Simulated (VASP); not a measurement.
# TiB2: single point with PBE

TiB2:

```
Ti B
1.0
     3.03325    0.00000    0.00000
    -1.51663    2.62687    0.00000
     0.00000    0.00000    3.22288
Ti B
1 2
Direct
  0.00000 0.00000 0.00000
  0.33333 0.66667 0.50000
  0.66667 0.33333 0.50000
```

| Quantity | Value |
| --- | --- |
| Program | VASP 6.6.1 |
| Task | single point |
| Functional | PBE |
| Potentials or basis | VASP PAW PBE potentials, release 64 (Ti_sv, B) |
| Cutoff | 500 eV |
| k mesh | 9 × 9 × 6 |
| Occupations | gaussian, width 0.1 eV |
| Spin | no spin polarisation |

| Property | Result |
| --- | --- |
| Pressure | 0.1 GPa |
| Band gap on the k mesh | zero (bands 9 and 10 overlap by 0.37 eV) |

Stress tensor (GPa, compression positive):
```
 0.13  0.00  0.00
 0.00  0.13  0.00
 0.00  0.00 -0.02
```

Levels at points of the mesh, in eV from the Fermi level:
| k point | band 6 | band 7 | band 8 | band 9 | band 10 | band 11 | band 12 | band 13 |
| --- | --- | --- | --- | --- | --- | --- | --- | --- |
| (0.00, 0.00, 0.00) | -2.68 | -2.68 | -2.35 | -2.16 | 1.83 | 1.83 | 3.61 | 3.61 |
| (0.00, 0.00, 0.50) | -7.66 | -0.62 | -0.62 | -0.26 | -0.26 | 0.38 | 0.38 | 1.61 |

It took 22 s on 1 thread of Intel(R) Xeon(R) Platinum 8259CL CPU @ 2.50GHz (Skylake/Cascade Lake) (shared host), peak memory 0.14 GiB.
